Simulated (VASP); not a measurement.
Wanted: the native input for a VASP 6.6.1 run.

* Task: single point
* Functional: LDA
* Potentials or basis: VASP PAW LDA potentials, release 64 (Mg, O)
* Cutoff: 520 eV
* k mesh: 8 × 5 × 1
* Occupations: gaussian, width 0.1 eV
* Spin: no spin polarisation
* Dipole correction: yes
* Further INCAR settings: ALGO = Normal; EDIFF = 1e-06; NBANDS = 15

The structure of Mg4O lies in POSCAR:

```
Mg4O
1.0
    3.1466128697      0.0000000000      0.0000000000
    0.0000000000      5.0388886589      0.0000000000
    0.0000000000      0.0000000000     20.5846139733
Mg O
4 1
Direct
    0.0000000000      0.7500000000      0.1943198937
    0.5000000000      0.2500000000      0.2384474589
    0.5000000000      0.7500000000      0.3306067122
    0.0000000000      0.2500000000      0.3684603453
    0.0000000000      0.2500000000      0.5205156622
```

One way to write it, as run:

INCAR

```
SYSTEM = Mg4O
ALGO = Normal
DIPOL = 0.5 0.5 0.330
EDIFF = 1E-6
ENCUT = 520
IDIPOL = 3
ISIF = 2
ISMEAR = 0
LASPH = .True.
LCHARG = .True.
LDIPOL = .True.
LELF = .True.
LREAL = .False.
LVACPOTAV = .True.
LVHAR = .True.
LWAVE = .False.
NBANDS = 15
NELM = 80
PREC = Accurate
SIGMA = 0.1
```

KPOINTS

```
k-points
0
Gamma
  8 5 1
  0 0 0
```

Potentials or basis: VASP PAW LDA potentials, release 64 (Mg, O).

The run is started by

```console
$ cat potpaw_LDA.64/Mg/POTCAR potpaw_LDA.64/O/POTCAR > POTCAR
$ mpirun -np 1 vasp_std > vasp.out
```

It gave:

```json
{
  "Largest force": "1.439 eV/Å",
  "Band gap on the k mesh": "zero (bands 7 and 8 overlap by 0.18 eV)"
}
```

Wall time 120 s on 1 thread of Intel Xeon 8481C, with other jobs on the host, peak memory 0.33 GiB.
